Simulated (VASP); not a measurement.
# SiO2 (P1) in VASP: single point with LDA

Aim: the single point of SiO2 with LDA.

All numbers are computed with VASP 6.6.1; they aren't measurements. Logs are shortened: lines on timing, memory, paths and dates and some standing lists are left out, and cuts for length are marked.

## Step 1: The cell of the first run

The typed cell holds 6 atoms: a = 5.152 Å, b = 5.341 Å, c = 5.419 Å, α = 127.95°, β = 122.59°, γ = 77.88°.

## Step 2: Single point, LDA (atoms moved at random and the cell strained at random)

INCAR

```
SYSTEM = SiO2
  ALGO = Normal
  EDIFF = 1E-6
  ENCUT = 600
  GGA = CA
  GGA_COMPAT = .FALSE.
  ISIF = 2
  ISMEAR = 0
  LASPH = .TRUE.
  LCHARG = .TRUE.
  LELF = .TRUE.
  LREAL = .FALSE.
  LVHAR = .TRUE.
  LWAVE = .FALSE.
  NBANDS = 25
  NELM = 120
  PREC = Accurate
  SIGMA = 0.05
```

KPOINTS

```
k-points
0
G
  6 6 6
  0 0 0
```

POSCAR

```
SiO2
1.0
   -2.1669365883      2.3944684535      4.0139650891
    2.3117479921     -2.4467170316      4.1471440478
    2.4026968029      2.6824772461     -4.0492762221
Si O
2 4
Direct
    0.0265228674      0.0042212693      0.0194127871
    0.7485985034      0.2671574831      0.5053809290
    0.9612544514      0.6296116799      0.8752760807
    0.3862207544      0.2138441266      0.3352680711
    0.7597292619      0.1083542723      0.1202639704
    0.8676741615      0.0268111688      0.6443981616
```

Potentials or basis: VASP PAW LDA potentials, release 64 (Si, O).

Started as:

```bash
> cat potpaw_LDA.64/Si/POTCAR potpaw_LDA.64/O/POTCAR > POTCAR
> mpirun -np 1 vasp_std > vasp.out
```

OUTCAR:

```text
SYSTEM = SiO2
   EDIFF = 1E-6
   ENCUT = 600
   GGA = CA
   ISIF = 2
   ISMEAR = 0
   LASPH = .TRUE.
   LREAL = .FALSE.
   NELM = 120
   PREC = Accurate

 ion  position               nearest neighbor table
   1  0.027  0.004  0.019-   5 1.62   4 1.65   3 1.67   6 1.81   2 3.10   2 3.14   2 3.14
   2  0.749  0.267  0.505-   4 1.57   3 1.65   6 1.72   5 1.73   1 3.10   1 3.14   1 3.14
   3  0.961  0.630  0.875-   2 1.65   1 1.67
   4  0.386  0.214  0.335-   2 1.57   1 1.65
   5  0.760  0.108  0.120-   1 1.62   2 1.73
   6  0.868  0.027  0.644-   2 1.72   1 1.81

  LATTYP: Found a triclinic cell.
 ALAT       =     5.5059123520
 B/A-ratio  =     1.4825083492
 C/A-ratio  =     2.1090157249
 COS(alpha) =     0.0045418620
 COS(beta)  =     0.6358098448
 COS(gamma) =     0.7518210107

  Lattice vectors:

 A1 = (  -2.5475082067,  -2.6302286680,  -4.1118329148)
 A2 = (  -0.1448114038,   0.0522485781,  -8.1611091369)
 A3 = (  -5.1859652242, -10.3896516137,  -0.0272455597)

Analysis of symmetry for initial positions (statically):
=====================================================================
 Subroutine PRICEL returns:
 Original cell was already a primitive cell.

 Routine SETGRP: Setting up the symmetry group for a
 triclinic supercell.

 Subroutine GETGRP returns: Found  1 space group operations
 (whereof  1 operations were pure point group operations)
 out of a pool of  2 trial point group operations.

The static configuration has the point symmetry C_1 .

Analysis of symmetry for dynamics (positions and initial velocities):
=====================================================================
 Subroutine PRICEL returns:
 Original cell was already a primitive cell.

 Routine SETGRP: Setting up the symmetry group for a
 triclinic supercell.

 Subroutine GETGRP returns: Found  1 space group operations
 (whereof  1 operations were pure point group operations)
 out of a pool of  2 trial point group operations.

The dynamic configuration has the point symmetry C_1 .

 Subroutine INISYM returns: Found  1 space group operations
 (whereof  1 operations are pure point group operations),
 and found     1 'primitive' translations

----------------------------------------------------------------------------------------

                                     Primitive cell

  volume of cell :      97.3997

  direct lattice vectors                    reciprocal lattice vectors
    -2.166936588  2.394468454  4.013965089    -0.012496825  0.198411753  0.124024369
     2.311747992 -2.446717032  4.147144048     0.210095555 -0.008930384  0.118747238
     2.402696803  2.682477246 -4.049276222     0.202785551  0.187535307 -0.002397616

  length of vectors
     5.151796686  5.341292612  5.418973521     0.234319096  0.241496999  0.276219514

  position of ions in fractional coordinates (direct lattice)
     0.026522867  0.004221269  0.019412787
     0.748598503  0.267157483  0.505380929
     0.961254451  0.629611680  0.875276081
     0.386220754  0.213844127  0.335268071
     0.759729262  0.108354272  0.120263970
     0.867674161  0.026811169  0.644398162

  ion indices of the primitive-cell ions
   primitive index   ion index
                 1           1
                 2           2
                 3           3
                 4           4
                 5           5
                 6           6

----------------------------------------------------------------------------------------

 KPOINTS: k-points

Automatic generation of k-mesh.
 Grid dimensions read from file:
 generate k-points for:    6    6    6

 Generating k-lattice:

  Cartesian coordinates                     Fractional coordinates (reciprocal lattice)
    -0.002082804  0.033068625  0.020670728     0.166666667  0.000000000  0.000000000
     0.035015926 -0.001488397  0.019791206     0.000000000  0.166666667 -0.000000000
     0.033797592  0.031255885 -0.000399603     0.000000000  0.000000000  0.166666667

  Length of vectors
     0.039053183  0.040249500  0.046036586

  Shift w.r.t. Gamma in fractional coordinates (k-lattice)
     0.000000000  0.000000000  0.000000000

 Subroutine IBZKPT returns following result:
 ===========================================

 Found    112 irreducible k-points:

 Following reciprocal coordinates:
            Coordinates               Weight
  0.000000  0.000000  0.000000      1.000000
  0.166667 -0.000000  0.000000      2.000000
  0.333333 -0.000000  0.000000      2.000000
  0.500000  0.000000  0.000000      1.000000
  0.000000  0.166667  0.000000      2.000000
  0.166667  0.166667  0.000000      2.000000
[... 16 lines left out ...]
  0.333333 -0.000000  0.166667      2.000000
  0.500000 -0.000000  0.166667      2.000000
 [... further k-points ...]
   k-points           NKPTS =    112   k-points in BZ     NKDIM =    112   number of bands    NBANDS=     25
   number of dos      NEDOS =    301   number of ions     NIONS =      6
   total plane-waves  NPLWV =  96768
   dimension x,y,z NGX =    42 NGY =   48 NGZ =   48
   dimension x,y,z NGXF=    84 NGYF=   96 NGZF=   96
   ions per type =               2   4
   NGX,Y,Z   is equivalent  to a cutoff of  13.55, 14.94, 14.73 a.u.
   NGXF,Y,Z  is equivalent  to a cutoff of  27.11, 29.88, 29.45 a.u.
 SYSTEM =  SiO2
   PREC   = accura    normal or accurate (medium, high low for compatibility)
   ISTART =      0    job   : 0-new  1-cont  2-samecut
   ICHARG =      2    charge: 1-file 2-atom 10-const
   ISPIN  =      1    spin polarized calculation?
   LNONCOLLINEAR =      F non collinear calculations
   LSORBIT =      F    spin-orbit coupling
   LASPH  =      T    aspherical Exc in radial PAW
   ENCUT  =  600.0 eV  44.10 Ry    6.64 a.u.  10.29 10.67 10.82*2*pi/ulx,y,z
   NELM   =    120;   NELMIN=  2; NELMDL= -5     # of ELM steps
   EDIFF  = 0.1E-05   stopping-criterion for ELM
   LREAL  =      F    real-space projection
   EDIFFG = 0.1E-04   stopping-criterion for IOM
   NSW    =      0    number of steps for IOM
   IBRION =     -1    ionic relax: 0-MD 1-quasi-New 2-CG
   NFREE  =      0    steps in history (QN), initial steepest desc. (CG)
   ISIF   =      2    stress and relaxation
   ISYM   =      2    0-nonsym 1-usesym 2-fastsym
   POTIM  = 0.5000    time-step for ionic-motion
   TEBEG  =    0.0;   TEEND  =   0.0 temperature during run
   PSTRESS=    0.0 pullay stress
   NELECT =      32.0000    total number of electrons
   NUPDOWN=      -1.0000    fix difference up-down
   EMIN   =  10.00;   EMAX   =-10.00  energy-range for DOS
   EFERMI =   0.00;   METHOD = LEGACY
   ISMEAR =     0;   SIGMA  =   0.05  broadening in eV -4-tet -1-fermi 0-gaus
   EFERMI_NEDOS =   21; number of points for ismear=-14 and -15
   IALGO  =     38    algorithm
   IMIX   =      4    mixing-type and parameters
     AMIX     =   0.40;   BMIX     =  1.00
     AMIX_MAG =   1.60;   BMIX_MAG =  1.00
  volume/ion in A,a.u.               =      16.23       109.55
  Fermi-wavevector in a.u.,A,eV,Ry     =   1.129637  2.134705 17.362128  1.276080
  Thomas-Fermi vector in A             =   2.266331
   LORBIT       =      0    0 simple, 1 ext, 2 COOP (PROOUT), +10 PAW based schemes
   GGA     = CA    functional components
   LHFCALC =     F    Hartree Fock is set to
   AEXX    =    0.0000 exact exchange contribution
   IVDW    =     0    specifies the selected vdW correction
   LEPSILON=     F    determine dielectric tensor
   LRPA    =     F    only Hartree local field effects (RPA)
 non-spin polarized calculation
 Gauss-broadening in eV      SIGMA  =   0.05
  energy-cutoff  :      600.00
  volume of cell :       97.40
 maximum number of plane-waves:      3271
 NGX is ok and might be reduce to    42
   NGX = 21   NGY = 21   NGZ = 21

 number of electron      32.0000002 magnetization

 Free energy of the ion-electron system (eV)
  ---------------------------------------------------
  ext. energy  EPLUGINS =         0.00000000
  ---------------------------------------------------
  free energy    TOTEN  =       -50.13554876 eV

  energy without entropy =      -50.13554876  energy(sigma->0) =      -50.13554876

 E-fermi :  -0.2601     XC(G=0):  -8.4668

 val. band max:       -0.5118531249   @ k =   0.0000   0.0000   0.0000
 cond. band min:       3.5075481674   @ k =   0.0000   0.0000   0.0000
 fundamental gap:      4.0194012922
 Fermi energy:        -0.2600890626

 k-point     1 :       0.0000    0.0000    0.0000
  band No.  band energies     occupation
      1     -19.8434      2.00000
      2     -18.3948      2.00000
      3     -17.5435      2.00000
      4     -16.7023      2.00000
      5     -10.1990      2.00000
      6      -6.7614      2.00000
[... 17 lines left out ...]
     24      10.9048      0.00000
     25      10.9856      0.00000

 k-point     2 :       0.1667   -0.0000    0.0000
  band No.  band energies     occupation
      1     -19.7616      2.00000
      2     -18.5024      2.00000
      3     -17.5528      2.00000
      4     -16.7256      2.00000
      5      -9.9611      2.00000
      6      -6.9382      2.00000
[... 17 lines left out ...]
     24      10.7822      0.00000
     25      11.1662      0.00000

 k-point     3 :       0.3333   -0.0000    0.0000
  band No.  band energies     occupation
      1     -19.5326      2.00000
      2     -18.7864      2.00000
      3     -17.5683      2.00000
      4     -16.7674      2.00000
      5      -9.3496      2.00000
      6      -7.4650      2.00000
[... 552 lines left out ...]
 k-point    23 :       0.3333   -0.0000    0.1667
  band No.  band energies     occupation
      1     -19.3198      2.00000
      2     -18.9760      2.00000
      3     -17.6270      2.00000
      4     -16.8087      2.00000
      5      -8.7568      2.00000
      6      -7.9691      2.00000
[... 17 lines left out ...]
     24      10.3558      0.00000
     25      11.3446      0.00000

 k-point    24 :       0.5000   -0.0000    0.1667
  band No.  band energies     occupation
      1     -19.3675      2.00000
      2     -18.9206      2.00000
      3     -17.6496      2.00000
      4     -16.7789      2.00000
      5      -8.9839      2.00000
      6      -7.7501      2.00000
[... 17 lines left out ...]
     24      10.6682      0.00000
     25      11.0451      0.00000

 [... further k-points ...]

------------------------ aborting loop because EDIFF is reached ----------------------------------------

  FORCE on cell =-STRESS in cart. coord.  units (eV):
  Direction    XX          YY          ZZ          XY          YZ          ZX
  --------------------------------------------------------------------------------------
  -------------------------------------------------------------------------------------
  Total       -3.5391979     -9.2107019    -11.2369278     -5.2836234      5.5417147     -1.4981458
  in kB      -58.2180990   -151.5116042   -184.8420445    -86.9130569     91.1585345    -24.6437766
  external PRESSURE =    -131.5239159 kB  Pullay stress =       0.0000000 kB

 VOLUME and BASIS-vectors are now :
 -----------------------------------------------------------------------------
  energy-cutoff  :      600.00
  volume of cell :       97.40
      direct lattice vectors                 reciprocal lattice vectors
    -2.166936588  2.394468454  4.013965089    -0.012496825  0.198411753  0.124024369
     2.311747992 -2.446717032  4.147144048     0.210095555 -0.008930384  0.118747238
     2.402696803  2.682477246 -4.049276222     0.202785551  0.187535307 -0.002397616

 POSITION                                       TOTAL-FORCE (eV/Angst)
 -----------------------------------------------------------------------------------
     -0.00107      0.10525      0.04536        -1.041764     -2.866536      1.119440
      0.20971      2.49451      2.06636        -2.248469      3.027476      0.444075
      1.47555      3.10912      2.92530        -1.444065     -0.557732      1.257592
      0.46299      1.30093      1.07953         0.244941     -2.649177     -2.134346
     -1.10684      1.87664      3.01191         3.425425      1.466937     -0.547594
     -0.26992      3.74060      0.98466         1.063932      1.579031     -0.139167
 -----------------------------------------------------------------------------------
    total drift:                                0.001290     -0.000150     -0.000225

  FREE ENERGIE OF THE ION-ELECTRON SYSTEM (eV)
  ---------------------------------------------------
  free  energy   TOTEN  =       -50.1355487559 eV

  energy  without entropy=      -50.1355487559  energy(sigma->0) =      -50.13554876
```

It took 11 min on 1 thread of Oxide Virtual Turin-like, shared host; peak memory 0.36 GiB.

Results:

| Item | Value |
| --- | --- |
| Free energy | -50.1355 eV |
| Pressure | -13.2 GPa |
| Largest force | 3.797 eV/Å |
| Band gap on the k mesh | 4.02 eV |

Forces in eV/Å, atoms in the order of the input:
```
Si  -1.042 -2.867  1.119
Si  -2.248  3.027  0.444
O   -1.444 -0.558  1.258
O    0.245 -2.649 -2.134
O    3.425  1.467 -0.548
O    1.064  1.579 -0.139
```

Levels at points of the mesh, in eV from the valence-band top:
| k point | band 12 | band 13 | band 14 | band 15 | band 16 | band 17 | band 18 | band 19 | band 20 | band 21 |
| --- | --- | --- | --- | --- | --- | --- | --- | --- | --- | --- |
| (0.00, 0.00, 0.00) | -2.06 | -1.86 | -0.94 | -0.52 | 0.00 | 4.02 | 7.05 | 7.90 | 8.52 | 9.15 |
| (0.50, 0.00, 0.00) | -2.48 | -2.22 | -0.88 | -0.61 | -0.20 | 5.88 | 7.22 | 8.19 | 8.32 | 9.03 |
| (0.00, 0.50, 0.00) | -2.14 | -1.51 | -1.44 | -0.47 | -0.20 | 5.99 | 7.22 | 8.02 | 8.23 | 8.66 |
| (0.50, 0.50, 0.00) | -2.38 | -1.78 | -1.38 | -0.58 | -0.28 | 6.35 | 7.07 | 7.51 | 8.46 | 9.34 |
| (0.00, 0.00, 0.50) | -2.63 | -1.30 | -1.10 | -0.69 | -0.53 | 6.70 | 7.47 | 8.43 | 8.66 | 8.86 |
| (0.50, 0.00, 0.50) | -2.16 | -1.79 | -1.09 | -0.77 | -0.28 | 5.58 | 7.02 | 8.03 | 8.61 | 9.29 |
| (0.00, 0.50, 0.50) | -2.03 | -1.66 | -1.07 | -0.92 | -0.42 | 5.71 | 7.30 | 7.65 | 8.57 | 9.20 |
| (0.50, 0.50, 0.50) | -2.70 | -2.15 | -1.15 | -0.59 | -0.24 | 6.54 | 6.94 | 8.08 | 8.49 | 9.33 |

Caveat: the cell differs from its parent crystal (atoms moved at random and the cell strained at random); the stress differs along the axes, from -18 to -6 GPa; forces of over 1 eV/Å act on the atoms, so gaps and moduli don't describe the material at rest. A k mesh can miss the band edges.
